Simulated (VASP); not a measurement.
# LiBr (Fm-3m) in VASP: single point with PBEsol

Aim: the single point of LiBr with PBEsol.

Program: VASP 6.6.1. These are calculated values, not measurements. Logs are shortened: lines on timing, memory, paths and dates and some standing lists are left out, and cuts for length are marked.

### Step 1. The cell of the first run

The structure is cubic, space group Fm-3m (No. 225). The conventional cell has a = 5.489 Å, b = 5.489 Å, c = 5.489 Å, α = 90.00°, β = 90.00°, γ = 90.00°. Li (site symmetry m-3m) has 6 Br at 2.74 Å within 3.6 Å. Br (site symmetry m-3m) has 6 Li at 2.74 Å within 3.6 Å.

### Step 2. Single point, PBEsol

The input, INCAR:

```
  PREC = Accurate
  ENCUT = 750
  EDIFF = 1E-6
  ISMEAR = 0
  SIGMA = 0.1
  LREAL = False
  LASPH = True
  NELM = 120
  ALGO = Normal
  ISIF = 2
  LWAVE = False
  LCHARG = True
  GGA = PS
  LELF = True
  LVHAR = True
  NBANDS = 12
  GGA_COMPAT = False
```

The input, KPOINTS:

```
Automatic mesh
0
Gamma
  6 6 6
```

The input, POSCAR:

```
LiBr
1.0
    0.0000000000      2.7445000000      2.7445000000
    2.7445000000      0.0000000000      2.7445000000
    2.7445000000      2.7445000000      0.0000000000
Li Br
1 1
Direct
    0.0000000000      0.0000000000      0.0000000000
    0.5000000000      0.5000000000      0.5000000000
```

Potentials or basis: VASP PAW PBE potentials, release 64 (Li_sv, Br).

Command:

```
$ cat potpaw_PBE.64/Li_sv/POTCAR potpaw_PBE.64/Br/POTCAR > POTCAR
$ mpirun -np 1 vasp_std > vasp.out
```

OUTCAR:

```text
PREC = Accurate
   ENCUT = 750
   EDIFF = 1E-6
   ISMEAR = 0
   LREAL = False
   LASPH = True
   NELM = 120
   ISIF = 2
   GGA = PS

 ion  position               nearest neighbor table
   1  0.000  0.000  0.000-
   2  0.500  0.500  0.500-

  LATTYP: Found a face centered cubic cell.
 ALAT       =     5.4890000000

  Lattice vectors:

 A1 = (   0.0000000000,   2.7445000000,   2.7445000000)
 A2 = (   2.7445000000,   0.0000000000,   2.7445000000)
 A3 = (   2.7445000000,   2.7445000000,   0.0000000000)

Analysis of symmetry for initial positions (statically):
=====================================================================
 Subroutine PRICEL returns:
 Original cell was already a primitive cell.

 Routine SETGRP: Setting up the symmetry group for a
 face centered cubic supercell.

 Subroutine GETGRP returns: Found 48 space group operations
 (whereof 48 operations were pure point group operations)
 out of a pool of 48 trial point group operations.

The static configuration has the point symmetry O_h .

Analysis of symmetry for dynamics (positions and initial velocities):
=====================================================================
 Subroutine PRICEL returns:
 Original cell was already a primitive cell.

 Routine SETGRP: Setting up the symmetry group for a
 face centered cubic supercell.

 Subroutine GETGRP returns: Found 48 space group operations
 (whereof 48 operations were pure point group operations)
 out of a pool of 48 trial point group operations.

The dynamic configuration has the point symmetry O_h .

 Subroutine INISYM returns: Found 48 space group operations
 (whereof 48 operations are pure point group operations),
 and found     1 'primitive' translations

----------------------------------------------------------------------------------------

                                     Primitive cell

  volume of cell :      41.3447

  direct lattice vectors                    reciprocal lattice vectors
     0.000000000  2.744500000  2.744500000    -0.182182547  0.182182547  0.182182547
     2.744500000  0.000000000  2.744500000     0.182182547 -0.182182547  0.182182547
     2.744500000  2.744500000  0.000000000     0.182182547  0.182182547 -0.182182547

  length of vectors
     3.881309122  3.881309122  3.881309122     0.315549428  0.315549428  0.315549428

  position of ions in fractional coordinates (direct lattice)
     0.000000000  0.000000000  0.000000000
     0.500000000  0.500000000  0.500000000

  ion indices of the primitive-cell ions
   primitive index   ion index
                 1           1
                 2           2

----------------------------------------------------------------------------------------

 KPOINTS: Automatic mesh

Automatic generation of k-mesh.
 Grid dimensions read from file:
 generate k-points for:    6    6    6

 Generating k-lattice:

  Cartesian coordinates                     Fractional coordinates (reciprocal lattice)
    -0.030363758  0.030363758  0.030363758     0.166666667  0.000000000  0.000000000
     0.030363758 -0.030363758  0.030363758     0.000000000  0.166666667  0.000000000
     0.030363758  0.030363758 -0.030363758     0.000000000  0.000000000  0.166666667

  Length of vectors
     0.052591571  0.052591571  0.052591571

  Shift w.r.t. Gamma in fractional coordinates (k-lattice)
     0.000000000  0.000000000  0.000000000

 Subroutine IBZKPT returns following result:
 ===========================================

 Found     16 irreducible k-points:

 Following reciprocal coordinates:
            Coordinates               Weight
  0.000000  0.000000  0.000000      1.000000
  0.166667  0.000000  0.000000      8.000000
  0.333333  0.000000  0.000000      8.000000
  0.500000  0.000000  0.000000      4.000000
  0.166667  0.166667  0.000000      6.000000
  0.333333  0.166667  0.000000     24.000000
[... 8 lines left out ...]
 -0.333333  0.333333  0.166667     24.000000
 -0.333333  0.500000  0.166667     12.000000
   k-points           NKPTS =     16   k-points in BZ     NKDIM =     16   number of bands    NBANDS=     12
   number of dos      NEDOS =    301   number of ions     NIONS =      2
   total plane-waves  NPLWV =  46656
   dimension x,y,z NGX =    36 NGY =   36 NGZ =   36
   dimension x,y,z NGXF=    72 NGYF=   72 NGZF=   72
   ions per type =               1   1
   NGX,Y,Z   is equivalent  to a cutoff of  15.42, 15.42, 15.42 a.u.
   NGXF,Y,Z  is equivalent  to a cutoff of  30.84, 30.84, 30.84 a.u.
 SYSTEM =  unknown system
   PREC   = accura    normal or accurate (medium, high low for compatibility)
   ISTART =      0    job   : 0-new  1-cont  2-samecut
   ICHARG =      2    charge: 1-file 2-atom 10-const
   ISPIN  =      1    spin polarized calculation?
   LNONCOLLINEAR =      F non collinear calculations
   LSORBIT =      F    spin-orbit coupling
   LASPH  =      T    aspherical Exc in radial PAW
   ENCUT  =  750.0 eV  55.12 Ry    7.42 a.u.   8.67  8.67  8.67*2*pi/ulx,y,z
   NELM   =    120;   NELMIN=  2; NELMDL= -5     # of ELM steps
   EDIFF  = 0.1E-05   stopping-criterion for ELM
   LREAL  =      F    real-space projection
   EDIFFG = 0.1E-04   stopping-criterion for IOM
   NSW    =      0    number of steps for IOM
   IBRION =     -1    ionic relax: 0-MD 1-quasi-New 2-CG
   NFREE  =      0    steps in history (QN), initial steepest desc. (CG)
   ISIF   =      2    stress and relaxation
   ISYM   =      2    0-nonsym 1-usesym 2-fastsym
   POTIM  = 0.5000    time-step for ionic-motion
   TEBEG  =    0.0;   TEEND  =   0.0 temperature during run
   PSTRESS=    0.0 pullay stress
   NELECT =      10.0000    total number of electrons
   NUPDOWN=      -1.0000    fix difference up-down
   EMIN   =  10.00;   EMAX   =-10.00  energy-range for DOS
   EFERMI =   0.00;   METHOD = LEGACY
   ISMEAR =     0;   SIGMA  =   0.10  broadening in eV -4-tet -1-fermi 0-gaus
   EFERMI_NEDOS =   21; number of points for ismear=-14 and -15
   IALGO  =     38    algorithm
   IMIX   =      4    mixing-type and parameters
     AMIX     =   0.40;   BMIX     =  1.00
     AMIX_MAG =   1.60;   BMIX_MAG =  1.00
  volume/ion in A,a.u.               =      20.67       139.50
  Fermi-wavevector in a.u.,A,eV,Ry     =   1.020003  1.927527 14.155594  1.040407
  Thomas-Fermi vector in A             =   2.153549
   LORBIT       =      0    0 simple, 1 ext, 2 COOP (PROOUT), +10 PAW based schemes
   GGA     = PS    functional components
   LHFCALC =     F    Hartree Fock is set to
   AEXX    =    0.0000 exact exchange contribution
   IVDW    =     0    specifies the selected vdW correction
   LEPSILON=     F    determine dielectric tensor
   LRPA    =     F    only Hartree local field effects (RPA)
 non-spin polarized calculation
 Gauss-broadening in eV      SIGMA  =   0.10
  energy-cutoff  :      750.00
  volume of cell :       41.34
 maximum number of plane-waves:      1964
 NGX is ok and might be reduce to    36

 number of electron      10.0000001 magnetization

 Free energy of the ion-electron system (eV)
  ---------------------------------------------------
  ext. energy  EPLUGINS =         0.00000000
  ---------------------------------------------------
  free energy    TOTEN  =        -6.92865738 eV

  energy without entropy =       -6.92865738  energy(sigma->0) =       -6.92865738

 E-fermi :   0.8984     XC(G=0):  -8.6129

 val. band max:        0.2814231765   @ k =   0.0000   0.0000   0.0000
 cond. band min:       5.0766042572   @ k =   0.0000   0.0000   0.0000
 fundamental gap:      4.7951810807
 Fermi energy:         0.8984164753

 k-point     1 :       0.0000    0.0000    0.0000
  band No.  band energies     occupation
      1     -43.3809      2.00000
      2     -13.1997      2.00000
      3       0.2814      2.00000
      4       0.2814      2.00000
      5       0.2814      2.00000
      6       5.0766      0.00000
      7      10.6736      0.00000
      8      10.6736      0.00000
      9      10.6736      0.00000
     10      12.4793      0.00000
     11      12.4793      0.00000
     12      12.4793      0.00000

 k-point     2 :       0.1667    0.0000    0.0000
  band No.  band energies     occupation
      1     -43.3806      2.00000
      2     -13.0877      2.00000
      3      -0.6888      2.00000
      4       0.2076      2.00000
      5       0.2076      2.00000
      6       5.8692      0.00000
      7       9.7304      0.00000
      8      10.1680      0.00000
      9      10.1680      0.00000
     10      11.7803      0.00000
     11      11.7803      0.00000
     12      12.9435      0.00000

 k-point     3 :       0.3333    0.0000    0.0000
  band No.  band energies     occupation
      1     -43.3800      2.00000
      2     -12.8463      2.00000
      3      -2.0906      2.00000
      4       0.0729      2.00000
      5       0.0729      2.00000
      6       5.9950      0.00000
      7       8.8052      0.00000
      8       8.8052      0.00000
      9      10.7223      0.00000
     10      13.4669      0.00000
     11      13.6732      0.00000
     12      13.6732      0.00000
[... 166 lines left out ...]
 k-point    15 :      -0.3333    0.3333    0.1667
  band No.  band energies     occupation
      1     -43.3795      2.00000
      2     -12.5732      2.00000
      3      -2.1957      2.00000
      4      -1.5370      2.00000
      5      -0.5754      2.00000
      6       7.8403      0.00000
      7       8.1047      0.00000
      8       9.9035      0.00000
      9      10.2749      0.00000
     10      13.4191      0.00000
     11      14.2163      0.00000
     12      17.2481      0.00000

 k-point    16 :      -0.3333    0.5000    0.1667
  band No.  band energies     occupation
      1     -43.3794      2.00000
      2     -12.5224      2.00000
      3      -2.3251      2.00000
      4      -1.4548      2.00000
      5      -0.8891      2.00000
      6       7.3661      0.00000
      7       8.4453      0.00000
      8      10.0108      0.00000
      9      10.7243      0.00000
     10      13.3376      0.00000
     11      15.5050      0.00000
     12      17.5256      0.00000

------------------------ aborting loop because EDIFF is reached ----------------------------------------

  FORCE on cell =-STRESS in cart. coord.  units (eV):
  Direction    XX          YY          ZZ          XY          YZ          ZX
  --------------------------------------------------------------------------------------
  -------------------------------------------------------------------------------------
  Total       -0.2954773     -0.2954773     -0.2954773     -0.0000000      0.0000000     -0.0000000
  in kB      -11.4502511    -11.4502511    -11.4502511     -0.0000000      0.0000000     -0.0000000
  external PRESSURE =     -11.4502511 kB  Pullay stress =       0.0000000 kB

 VOLUME and BASIS-vectors are now :
 -----------------------------------------------------------------------------
  energy-cutoff  :      750.00
  volume of cell :       41.34
      direct lattice vectors                 reciprocal lattice vectors
     0.000000000  2.744500000  2.744500000    -0.182182547  0.182182547  0.182182547
     2.744500000  0.000000000  2.744500000     0.182182547 -0.182182547  0.182182547
     2.744500000  2.744500000  0.000000000     0.182182547  0.182182547 -0.182182547

 POSITION                                       TOTAL-FORCE (eV/Angst)
 -----------------------------------------------------------------------------------
      0.00000      0.00000      0.00000        -0.000000     -0.000000     -0.000000
      2.74450      2.74450      2.74450         0.000000      0.000000      0.000000
 -----------------------------------------------------------------------------------
    total drift:                                0.000000      0.000000      0.000000

  FREE ENERGIE OF THE ION-ELECTRON SYSTEM (eV)
  ---------------------------------------------------
  free  energy   TOTEN  =        -6.9286573833 eV

  energy  without entropy=       -6.9286573833  energy(sigma->0) =       -6.92865738
```

Run time: 19 s. Hardware: 1 thread of Intel Xeon Platinum 8375C at 2.90GHz (Ice Lake), shared host; peak memory 0.2 GiB.

Results:

| Quantity | Value |
| --- | --- |
| Free energy | -6.9287 eV |
| Pressure | -1.1 GPa |
| Band gap on the k mesh | 4.80 eV |

Caveat: the PAW data sets were made with another functional, which shifts forces and pressure a little. A hybrid or GW would open this gap; PBEsol tends to underestimate it.
